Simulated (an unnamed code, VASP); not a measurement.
## Two plane-wave programs on SbBr

```
Sb Br
1.0
     3.78120    0.00000    0.00000
     0.00000    3.78120    0.00000
     0.00000    0.00000    3.78120
Sb Br
1 1
Cartesian
  1.8906 1.8906 1.8906
  0.0000 0.0000 0.0000
```

Alike in both runs: functional PBE; k mesh 14 × 14 × 14; occupations gaussian, width 0.1 eV; no spin polarisation.

The unnamed code relaxed the structure, and its values are those at the end. VASP's run is a single point on that final structure, the one shown.

|  | VASP | unnamed code |
| --- | --- | --- |
| version | VASP 6.6.1 | unnamed code |
| potentials or method | VASP PAW PBE potentials, release 64 (Sb, Br) | scalar-relativistic, plane waves, PAW |
| plane-wave cutoff (eV) | 500 | 420 |
| valence electrons in the cell | 12 | 22 |

```csv
,VASP,unnamed code,unnamed code less VASP
gap on the k mesh at the Fermi level (eV),none,none,-
pressure (GPa),-0.2,0.0,+0.14
```

A gap of «none» marks a metal or a gap that the smearing closes. With one functional, cell and mesh, what is left measures potentials, basis and numerics. VASP's potentials hold 12 valence electrons a cell and the unnamed code's 22, so a difference there can come from the potentials and not from the codes.

Spin-orbit coupling is off throughout.

Time and hardware:

|  | unnamed code | VASP |
| --- | --- | --- |
| wall time | 115 s | not given |
| run on | 1 thread | 1 core |
| processor | AMD EPYC 7571 | Intel Xeon 8259CL |
| launch command | `dft run input.yaml --threads 1 --pin off --max-ram 2560MiB --backend cpu --events-out ev --progress --plain --runs-dir out` | `mpirun -np 1 vasp_std > vasp.out` |

Each run was timed once on a host shared with other jobs, which can slow it. The unnamed code's time covers its whole relaxation, of 3 steps. The unnamed code was a development build. These times show the scale of the cost.
